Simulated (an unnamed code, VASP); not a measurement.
**LaF2: VASP beside the unnamed code**

File INCAR:

```
PREC = Accurate
ENCUT = 520
EDIFF = 1E-6
ISMEAR = 0
SIGMA = 0.1
LREAL = False
LASPH = True
NELM = 100
ALGO = Normal
ISIF = 2
LWAVE = False
LCHARG = False
GGA = PE
NBANDS = 20
```

File KPOINTS:

```
regular mesh
0
Gamma
  6 6 6
```

POSCAR

```
LaF2
1.0
    1.7747938700      1.0246777200      5.5353497600
   -1.7747938700      1.0246777200      5.5353497600
    0.0000000000     -2.0493554400      5.5353497600
La F
1 2
Direct
    0.1538208900      0.1538208900      0.1538208900
    0.6666858100      0.6666858100      0.6666858100
    0.7681699700      0.7681699700      0.7681699700
```

Input for the unnamed code:

```yaml
crystal:
  lattice:
    - [1.77479387, 1.02467772, 5.53534976]
    - [-1.77479387, 1.02467772, 5.53534976]
    - [0.0, -2.04935544, 5.53534976]
  atoms:
    - { symbol: La, position: [0.15382089, 0.15382089, 0.15382089] }
    - { symbol: F, position: [0.66668581, 0.66668581, 0.66668581] }
    - { symbol: F, position: [0.76816997, 0.76816997, 0.76816997] }
basis:
  ecutwfc: 420
kpoints:
  mp_grid: { grid: [6, 6, 6] }
hamiltonian:
  xc: pbe
scf:
  occupations: { method: gaussian, width: 0.1 }
  lower_state_search: "off"
output:
  forces: true
  stress: true
  eigenvalues: true
```

Alike in both runs: task single point; functional PBE; k mesh 6 × 6 × 6; occupations gaussian, width 0.1 eV; no spin polarisation.

|  | VASP | unnamed code |
| --- | --- | --- |
| version | VASP 6.6.1 | unnamed code |
| potentials or method | VASP PAW PBE potentials, release 64 (La, F), cutoff 520 eV | scalar-relativistic, plane waves, PAW |
| valence electrons in the cell | 25 | 25 |

```csv
,VASP,unnamed code,unnamed code less VASP
gap on the k mesh at the Fermi level (eV),none,none,-
pressure (GPa),21.1,21.4,+0.29
"traceless stress, the component that is largest in VASP (GPa)",5.95,6.05,+0.105
rms of the force components (eV/Å),3.976,3.983,+0.0071
```

Atom by atom the forces differ by 0.008 eV/Å (rms over components). A gap of «none» marks a metal or a gap that the smearing closes. With one functional, cell and mesh, what is left measures potentials, basis and numerics.

Spin-orbit coupling is off throughout.

Run times:

|  | VASP | unnamed code |
| --- | --- | --- |
| wall time | not given | 3.1 s |
| run on | 1 core | 1 thread |
| processor | AMD EPYC 7R13 (Zen 3) | Intel Xeon at 2.7 GHz |
| launch command | `mpirun -np 1 vasp_std > vasp.out` | `dft run input.yaml --threads 1 --pin off --max-ram 2560MiB --backend cpu --events-out ev --progress --plain --runs-dir out` |

Each time is that of a single run on a shared host, so it is rough. A time includes anything else that the run computed. The unnamed code was a development build. These times show the scale of the cost.
